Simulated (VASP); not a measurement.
BaZrO3:

```
Ba Zr O
1.0
     4.20535    0.00000    0.00000
     0.00000    4.20535    0.00000
     0.00000    0.00000    4.20535
Ba Zr O
1 1 3
Direct
  0.00000 0.00000 0.00000
  0.50000 0.50000 0.50000
  0.50000 0.50000 0.00000
  0.50000 0.00000 0.50000
  0.00000 0.50000 0.50000
```

Base run:

| Quantity | Value |
| --- | --- |
| Program | VASP 6.6.1 |
| Functional | PBE |
| Potentials or basis | VASP PAW PBE potentials, release 64 (Ba_sv, Zr_sv, O) |
| Cutoff | 600 eV |
| k mesh | 4 × 4 × 4 |
| Occupations | gaussian, width 0.01 eV |
| Spin | no spin polarisation |

Its results: band gap on the k mesh 3.16 eV (least direct gap 3.40 eV); pressure 3.3 GPa.

Question: The run is repeated on the same cell with these changes: k mesh from 4 × 4 × 4, through Γ to 4 × 4 × 4, shifted. What comes out?

Answer: Band gap on the k mesh 3.97 eV (least direct gap 4.39 eV); pressure 3.2 GPa.

Caveats: the cell stands under pressure; spin-orbit coupling is left out, which moves the levels of the heavy elements; a shifted mesh leaves out Γ, where band edges can lie (at least some runs).

A k mesh can miss the band edges.

Of two timed runs behind this (PBE single point; inputs of 5 atoms), the shorter took 18 s of wall time and the longer 53 s, on one MPI rank of Intel Xeon 8481C. Launch command: `mpirun -np 1 vasp_std > vasp.out`. The hosts were shared with other jobs.
